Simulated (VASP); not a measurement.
Crystal: Ga2AsP.

```
P As Ga
1.0
     3.78242    0.00000    0.00000
    -1.89121    3.27567    0.00000
     0.00000    0.00000    6.17669
P As Ga
1 1 2
Direct
  0.66667 0.33333 0.00000
  0.33333 0.66667 0.50000
  0.66667 0.33333 0.62500
  0.33333 0.66667 0.12500
```

```yaml
Program: VASP 6.6.1
Task: relaxation of cell and atoms
Functional: PBE
Potentials_or_basis: VASP PAW PBE potentials, release 64 (P, As, Ga_d)
Cutoff: 600 eV
k_mesh: 12 × 12 × 4
Occupations: fermi-dirac, width 0.02 eV
Spin: no spin polarisation
```

At the start: pressure 14.8 GPa; volume 19.13 Å³/atom.

How do energy, volume and symmetry change on relaxing?

Over 14 steps the energy falls by 135.8 meV/atom and the volume is 22.27 Å³/atom (+16.4 %); space group P3m1 (No. 156, to 0.05 Å).

The path:
```csv
step,energy change (eV),largest force (eV/Å),pressure (GPa),volume (Å³)
1,0.0000,0.8754,14.78,76.53
2,-0.3916,0.0936,-5.09,97.78
3,-0.5364,0.3158,-0.23,89.36
4,-0.5362,0.3243,0.09,89.09
5,-0.5413,0.1524,0.13,88.92
6,-0.5428,0.0465,0.21,88.79
7,-0.5429,0.0490,0.27,88.78
8,-0.5431,0.0200,-0.18,89.28
9,-0.5433,0.0145,0.01,89.08
10,-0.5433,0.0132,-0.06,89.11
11,-0.5433,0.0132,-0.03,89.10
12,-0.5433,0.0134,0.01,89.09
13,-0.5433,0.0060,0.00,89.08
14,-0.5433,0.0034,0.01,89.07
```

Final structure:
```
P As Ga
1.0
     3.96599    0.00000    0.00000
    -1.98300    3.43465    0.00000
     0.00000    0.00000    6.53856
P As Ga
1 1 2
Cartesian
  1.9830 1.1449 6.5383
  0.0000 2.2898 3.2619
  1.9830 1.1449 4.1421
  0.0000 2.2898 0.7695
```

Caveat: the volume moved by over 15 % at a fixed basis, so the end points are rough.

Time and hardware: the PBE cell relaxation behind this (4 atoms in its input) took 13 min of wall time on one MPI rank of AMD EPYC 7R43 (Zen 3). Command: `mpirun -np 1 vasp_std > vasp.out`. The host was shared, so the time is rough.
